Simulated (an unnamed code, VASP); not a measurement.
**Au in VASP and in the unnamed code**

INCAR

```
  PREC = Accurate
  ENCUT = 600
  EDIFF = 1E-6
  ISMEAR = -1
  SIGMA = 0.03
  LREAL = False
  LASPH = True
  NELM = 150
  ALGO = Normal
  ISIF = 3
  LWAVE = False
  LCHARG = False
  MAGMOM = 0 0 0
  LORBIT = 11
  LSORBIT = True
  GGA_COMPAT = False
  LORBMOM = True
  LMAXMIX = 4
  GGA = PE
  IBRION = 2
  NSW = 100
  EDIFFG = -0.005
```

File KPOINTS:

```
Automatic mesh
0
Gamma
  14 14 14
```

The input POSCAR:

```
Au
1.0
    0.0000000000      1.9678118992      1.9678118992
    1.9678118992      0.0000000000      1.9678118992
    1.9678118992      1.9678118992      0.0000000000
Au
1
Direct
    0.0000000000      0.0000000000      0.0000000000
```

Input for the unnamed code:

```yaml
crystal:
  lattice:
    - [0.0, 1.9678118992, 1.9678118992]
    - [1.9678118992, 0.0, 1.9678118992]
    - [1.9678118992, 1.9678118992, 0.0]
  atoms:
    - { symbol: Au, position: [0.0, 0.0, 0.0] }
kpoints:
  mp_grid: { grid: [14, 14, 14] }
scf:
  occupations: { method: fermi_dirac, width: 0.03 }
  eigensolver: { kind: davidson }
hamiltonian:
  xc: pbe
  pseudopotentials: { kind: paw_fr }
output:
  forces: true
  stress: true
relax:
  f_tol: 0.005
  max_steps: 80
  cell: {}
magnetization:
  noncollinear: true
  spin_orbit: true
```

Alike in both runs: task relaxation of cell and atoms; functional PBE; k mesh 14 × 14 × 14; occupations fermi-dirac, width 0.03 eV; non-collinear spin, spin-orbit coupling.

```csv
,VASP,unnamed code
version,VASP 6.6.1,unnamed code
potentials or method,"VASP PAW PBE potentials, release 64 (Au)","PAW with the unnamed code's default frozen-core files, scalar-relativistic"
plane-wave cutoff (eV),600,420
valence electrons in the cell,11,19
```

```tsv
	VASP	unnamed code	unnamed code less VASP
relaxed volume (Å³/atom)	17.79	17.79	+0.001
relaxed length of the cell vector where the two differ most in proportion (Å)	2.930	2.930	0.0000
```

VASP's potentials hold 11 valence electrons a cell and the unnamed code's 19, so a difference there can come from the potentials and not from the codes.

Noted on VASP's run: the volume moved by over 15 %.

How long it took:

- unnamed code: 24 s of wall time on 1 thread (processor not recorded), started by `dft run input.yaml --threads 1 --pin off --max-ram 2048MiB --backend cpu --events-out ev --progress --plain --runs-dir out`.

Each run was timed once on a shared host, so it is rough. The unnamed code's time covers its whole relaxation, of 5 steps. The unnamed code was a development build.
